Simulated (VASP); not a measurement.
# BaTiO3 (Pm-3m) in VASP: electric field gradients with r2SCAN

Aim: the electric field gradients of BaTiO3 with r2SCAN.

Program: VASP 6.6.1. These are calculated values, not measurements. Logs are shortened: lines on timing, memory, paths and dates and some standing lists are left out, and cuts for length are marked.

### Step 1. The cell of the first run

The structure is cubic, space group Pm-3m (No. 221). The conventional cell has a = 4.008 Å, b = 4.008 Å, c = 4.008 Å, α = 90.00°, β = 90.00°, γ = 90.00°. Within 3.7 Å of Ba (site symmetry m-3m) lie 12 O at 2.83 Å and 8 Ti at 3.47 Å. Ti (site symmetry m-3m) has 6 O at 2.00 Å within 2.7 Å. Within 2.7 Å of O (site symmetry 4/mmm) lie 2 Ti at 2.00 Å.

### Step 2. Electric field gradients, r2SCAN

POSCAR reads:

```
BaTiO3
1.0
    4.0076816357      0.0000000000      0.0000000000
    0.0000000000      4.0076816357      0.0000000000
    0.0000000000      0.0000000000      4.0076816357
Ba Ti O
1 1 3
Direct
    0.5000000000      0.5000000000      0.5000000000
    0.0000000000      0.0000000000      0.0000000000
    0.5000000000      0.0000000000      0.0000000000
    0.0000000000      0.5000000000      0.0000000000
    0.0000000000      0.0000000000      0.5000000000
```

INCAR.step1 reads:

```
SYSTEM = BaTiO3
PREC = Accurate
ENCUT = 1100
ISMEAR = -1
SIGMA = 0.02
LREAL = .FALSE.
LASPH = .TRUE.
NELM = 120
NBANDS = 28
GGA = PE
ALGO = Normal
EDIFF = 1E-5
LWAVE = .TRUE.
LCHARG = .FALSE.
GGA_COMPAT = .FALSE.
```

INCAR.step2 reads:

```
SYSTEM = BaTiO3
PREC = Accurate
ENCUT = 1100
EDIFF = 1E-8
ISMEAR = -1
SIGMA = 0.02
LREAL = .FALSE.
LASPH = .TRUE.
NELM = 120
ALGO = Normal
ISIF = 2
LWAVE = .FALSE.
LCHARG = .FALSE.
METAGGA = R2SCAN
LMIXTAU = .TRUE.
LEFG = .TRUE.
NBANDS = 28
ISTART = 1
GGA_COMPAT = .FALSE.
```

KPOINTS reads:

```
regular mesh
0
G
  5 5 5
  0 0 0
```

Potentials or basis: VASP PAW PBE potentials, release 64 (Ba_sv, Ti_sv, O_h).

On the command line:

```sh
$ cat potpaw_PBE.64/Ba_sv/POTCAR potpaw_PBE.64/Ti_sv/POTCAR potpaw_PBE.64/O_h/POTCAR > POTCAR
$ cp INCAR.step1 INCAR
$ mpirun -np 1 vasp_std > vasp.out
$ cp INCAR.step2 INCAR
$ mpirun -np 1 vasp_std > vasp.out
```

OUTCAR:

```text
SYSTEM = BaTiO3
   PREC = Accurate
   ENCUT = 1100
   EDIFF = 1E-8
   ISMEAR = -1
   LREAL = .FALSE.
   LASPH = .TRUE.
   NELM = 120
   ISIF = 2
   METAGGA = R2SCAN
   ISTART = 1

 ion  position               nearest neighbor table
   1  0.500  0.500  0.500-   3 2.83   4 2.83   5 2.83   3 2.83   4 2.83   3 2.83   5 2.83   3 2.83
                             4 2.83   5 2.83   4 2.83   5 2.83   2 3.47   2 3.47   2 3.47   2 3.47
   2  0.000  0.000  0.000-   3 2.00   4 2.00   5 2.00   5 2.00   4 2.00   3 2.00   1 3.47   1 3.47
                             1 3.47   1 3.47   1 3.47   1 3.47   1 3.47   1 3.47
   3  0.500  0.000  0.000-   2 2.00   2 2.00   1 2.83   1 2.83   1 2.83   1 2.83
   4  0.000  0.500  0.000-   2 2.00   2 2.00   1 2.83   1 2.83   1 2.83   1 2.83
   5  0.000  0.000  0.500-   2 2.00   2 2.00   1 2.83   1 2.83   1 2.83   1 2.83

  LATTYP: Found a simple cubic cell.
 ALAT       =     4.0076816357

  Lattice vectors:

 A1 = (   4.0076816357,   0.0000000000,   0.0000000000)
 A2 = (   0.0000000000,   4.0076816357,   0.0000000000)
 A3 = (   0.0000000000,   0.0000000000,   4.0076816357)

Analysis of symmetry for initial positions (statically):
=====================================================================
 Subroutine PRICEL returns:
 Original cell was already a primitive cell.

 Routine SETGRP: Setting up the symmetry group for a
 simple cubic supercell.

 Subroutine GETGRP returns: Found 48 space group operations
 (whereof 48 operations were pure point group operations)
 out of a pool of 48 trial point group operations.

The static configuration has the point symmetry O_h .

Analysis of symmetry for dynamics (positions and initial velocities):
=====================================================================
 Subroutine PRICEL returns:
 Original cell was already a primitive cell.

 Routine SETGRP: Setting up the symmetry group for a
 simple cubic supercell.

 Subroutine GETGRP returns: Found 48 space group operations
 (whereof 48 operations were pure point group operations)
 out of a pool of 48 trial point group operations.

The dynamic configuration has the point symmetry O_h .

 Subroutine INISYM returns: Found 48 space group operations
 (whereof 48 operations are pure point group operations),
 and found     1 'primitive' translations

----------------------------------------------------------------------------------------

                                     Primitive cell

  volume of cell :      64.3694

  direct lattice vectors                    reciprocal lattice vectors
     4.007681636  0.000000000  0.000000000     0.249520818  0.000000000  0.000000000
     0.000000000  4.007681636  0.000000000     0.000000000  0.249520818  0.000000000
     0.000000000  0.000000000  4.007681636     0.000000000  0.000000000  0.249520818

  length of vectors
     4.007681636  4.007681636  4.007681636     0.249520818  0.249520818  0.249520818

  position of ions in fractional coordinates (direct lattice)
     0.500000000  0.500000000  0.500000000
     0.000000000  0.000000000  0.000000000
     0.500000000  0.000000000  0.000000000
     0.000000000  0.500000000  0.000000000
     0.000000000  0.000000000  0.500000000

  ion indices of the primitive-cell ions
   primitive index   ion index
                 1           1
                 2           2
                 3           3
                 4           4
                 5           5

----------------------------------------------------------------------------------------

 KPOINTS: regular mesh

Automatic generation of k-mesh.
 Grid dimensions read from file:
 generate k-points for:    5    5    5

 Generating k-lattice:

  Cartesian coordinates                     Fractional coordinates (reciprocal lattice)
     0.049904164  0.000000000  0.000000000     0.200000000  0.000000000  0.000000000
[... 34 lines left out ...]
 SYSTEM =  BaTiO3
   PREC   = accura    normal or accurate (medium, high low for compatibility)
   ISTART =      1    job   : 0-new  1-cont  2-samecut
   ICHARG =      0    charge: 1-file 2-atom 10-const
   ISPIN  =      1    spin polarized calculation?
   LNONCOLLINEAR =      F non collinear calculations
   LSORBIT =      F    spin-orbit coupling
   LASPH  =      T    aspherical Exc in radial PAW
   ENCUT  = 1100.0 eV  80.85 Ry    8.99 a.u.  10.84 10.84 10.84*2*pi/ulx,y,z
   NELM   =    120;   NELMIN=  2; NELMDL=  0     # of ELM steps
   EDIFF  = 0.1E-07   stopping-criterion for ELM
   LREAL  =      F    real-space projection
   EDIFFG = 0.1E-06   stopping-criterion for IOM
   NSW    =      0    number of steps for IOM
   IBRION =     -1    ionic relax: 0-MD 1-quasi-New 2-CG
   NFREE  =      0    steps in history (QN), initial steepest desc. (CG)
   ISIF   =      2    stress and relaxation
   ISYM   =      2    0-nonsym 1-usesym 2-fastsym
   POTIM  = 0.5000    time-step for ionic-motion
   TEBEG  =    0.0;   TEEND  =   0.0 temperature during run
   PSTRESS=    0.0 pullay stress
   NELECT =      40.0000    total number of electrons
   NUPDOWN=      -1.0000    fix difference up-down
   EMIN   =  10.00;   EMAX   =-10.00  energy-range for DOS
   EFERMI =   0.00;   METHOD = LEGACY
   ISMEAR =    -1;   SIGMA  =   0.02  broadening in eV -4-tet -1-fermi 0-gaus
   EFERMI_NEDOS =   21; number of points for ismear=-14 and -15
   IALGO  =     38    algorithm
   IMIX   =      4    mixing-type and parameters
     AMIX     =   0.40;   BMIX     =  1.00
     AMIX_MAG =   1.60;   BMIX_MAG =  1.00
  volume/ion in A,a.u.               =      12.87        86.88
  Fermi-wavevector in a.u.,A,eV,Ry     =   1.397017  2.639979 26.553889  1.951656
  Thomas-Fermi vector in A             =   2.520314
   LORBIT       =      0    0 simple, 1 ext, 2 COOP (PROOUT), +10 PAW based schemes
   METAGGA = R2SCAN    functional components
   LHFCALC =     F    Hartree Fock is set to
   AEXX    =    0.0000 exact exchange contribution
   IVDW    =     0    specifies the selected vdW correction
   LEPSILON=     F    determine dielectric tensor
   LRPA    =     F    only Hartree local field effects (RPA)
 non-spin polarized calculation
  energy-cutoff  :     1100.00
  volume of cell :       64.37
 maximum number of plane-waves:      5377
 NGX is ok and might be reduce to    48

 number of electron      40.0000000 magnetization

 Free energy of the ion-electron system (eV)
  ---------------------------------------------------
  ext. energy  EPLUGINS =         0.00000000
  ---------------------------------------------------
  free energy    TOTEN  =       -74.26679312 eV

  energy without entropy =      -74.26679312  energy(sigma->0) =      -74.26679312

 E-fermi :   4.2334     XC(G=0): -11.9008

 val. band max:        3.7358018392   @ k =   0.4000   0.4000   0.4000
 cond. band min:       5.9833108542   @ k =   0.0000   0.0000   0.0000
 fundamental gap:      2.2475090149
 Fermi energy:         4.2333886130

 k-point     1 :       0.0000    0.0000    0.0000
  band No.  band energies     occupation
      1     -55.0468      2.00000
      2     -30.2026      2.00000
      3     -30.2026      2.00000
      4     -30.2026      2.00000
      5     -21.6213      2.00000
      6     -13.9956      2.00000
[... 299 lines left out ...]
     27      11.9257      0.00000
     28      11.9257      0.00000

------------------------ aborting loop because EDIFF is reached ----------------------------------------

  FORCE on cell =-STRESS in cart. coord.  units (eV):
  Direction    XX          YY          ZZ          XY          YZ          ZX
  --------------------------------------------------------------------------------------
  -------------------------------------------------------------------------------------
  Total        0.0636652      0.0636652      0.0636652      0.0000000      0.0000000      0.0000000
  in kB        1.5846493      1.5846493      1.5846493      0.0000000      0.0000000      0.0000000
  external PRESSURE =       1.5846493 kB  Pullay stress =       0.0000000 kB

 VOLUME and BASIS-vectors are now :
 -----------------------------------------------------------------------------
  energy-cutoff  :     1100.00
  volume of cell :       64.37
      direct lattice vectors                 reciprocal lattice vectors
     4.007681636  0.000000000  0.000000000     0.249520818  0.000000000  0.000000000
     0.000000000  4.007681636  0.000000000     0.000000000  0.249520818  0.000000000
     0.000000000  0.000000000  4.007681636     0.000000000  0.000000000  0.249520818

 POSITION                                       TOTAL-FORCE (eV/Angst)
 -----------------------------------------------------------------------------------
      2.00384      2.00384      2.00384         0.000000      0.000000      0.000000
      0.00000      0.00000      0.00000         0.000000      0.000000      0.000000
      2.00384      0.00000      0.00000         0.000000      0.000000      0.000000
      0.00000      2.00384      0.00000         0.000000      0.000000      0.000000
      0.00000      0.00000      2.00384         0.000000      0.000000      0.000000
 -----------------------------------------------------------------------------------
    total drift:                                0.000000      0.000000      0.000000

  FREE ENERGIE OF THE ION-ELECTRON SYSTEM (eV)
  ---------------------------------------------------
  free  energy   TOTEN  =       -74.2667931224 eV

  energy  without entropy=      -74.2667931224  energy(sigma->0) =      -74.26679312

 Electric field gradients (V/A^2)
---------------------------------------------------------------------
 ion       V_xx      V_yy      V_zz      V_xy      V_xz      V_yz
---------------------------------------------------------------------
   1       0.000    -0.000    -0.000    -0.000    -0.000     0.000
   2      -0.000    -0.000     0.000    -0.000    -0.000     0.000
   3      30.630   -15.315   -15.315    -0.000    -0.000    -0.000
   4     -15.315    30.630   -15.315    -0.000    -0.000     0.000
   5     -15.315   -15.315    30.630    -0.000    -0.000    -0.000
---------------------------------------------------------------------

 Electric field gradients after diagonalization (V/A^2)
 (convention: |V_zz| > |V_xx| > |V_yy|)
----------------------------------------------------------------------
 ion       V_xx      V_yy      V_zz     asymmetry (V_yy - V_xx)/ V_zz
----------------------------------------------------------------------
   1       0.000    -0.000    -0.000       1.439
   2      -0.000     0.000    -0.000      -1.398
   3     -15.315   -15.315    30.630       0.000
   4     -15.315   -15.315    30.630       0.000
   5     -15.315   -15.315    30.630       0.000
----------------------------------------------------------------------

           NMR quadrupolar parameters

 Cq : quadrupolar parameter    Cq=e*Q*V_zz/h
 eta: asymmetry parameters     (V_yy - V_xx)/ V_zz
 Q  : nuclear electric quadrupole moment in mb (millibarn)
----------------------------------------------------------------------
 ion       Cq(MHz)       eta       Q (mb)
----------------------------------------------------------------------
   1      -0.000       1.439       1.000
   2      -0.000      -1.398       1.000
   3       0.074       0.000       1.000
   4       0.074       0.000       1.000
   5       0.074       0.000       1.000
----------------------------------------------------------------------
```

Wall time 6.3 min (1 thread of AMD EPYC 7R43 (Zen 3), shared host); peak memory 0.37 GiB.

What came out:

```
Free energy                             : -74.2668 eV
Pressure                                : 0.2 GPa
Band gap on the k mesh                  : 2.25 eV (least direct gap 2.29 eV)
Largest electric field gradient by atom : Ba +0.0; Ti -0.0; O +30.6 V/Å²
```

Levels at points of the mesh, in eV from the valence-band top:
| k point | band 18 | band 19 | band 20 | band 21 | band 22 | band 23 |
| --- | --- | --- | --- | --- | --- | --- |
| (0.00, 0.00, 0.00) | -0.04 | -0.04 | -0.04 | 2.25 | 2.25 | 2.25 |

Electric field gradients, principal values (V/Å²):
| atom | least | middle | greatest (by size) |
| --- | --- | --- | --- |
| 1 Ba | 0.000 | 0.000 | 0.000 |
| 2 Ti | 0.000 | 0.000 | 0.000 |
| 3 O | -15.315 | -15.315 | 30.630 |
| 4 O | -15.315 | -15.315 | 30.630 |
| 5 O | -15.315 | -15.315 | 30.630 |

Caveat: without QUAD_EFG the Cq values of the log hold for a quadrupole moment of 1 mb, not for the nuclei; the PAW data sets were made with another functional, which shifts forces and pressure a little; spin-orbit coupling is left out, which moves the levels of the heavy elements; an odd mesh through Γ misses points on the zone boundary, where band edges can lie.
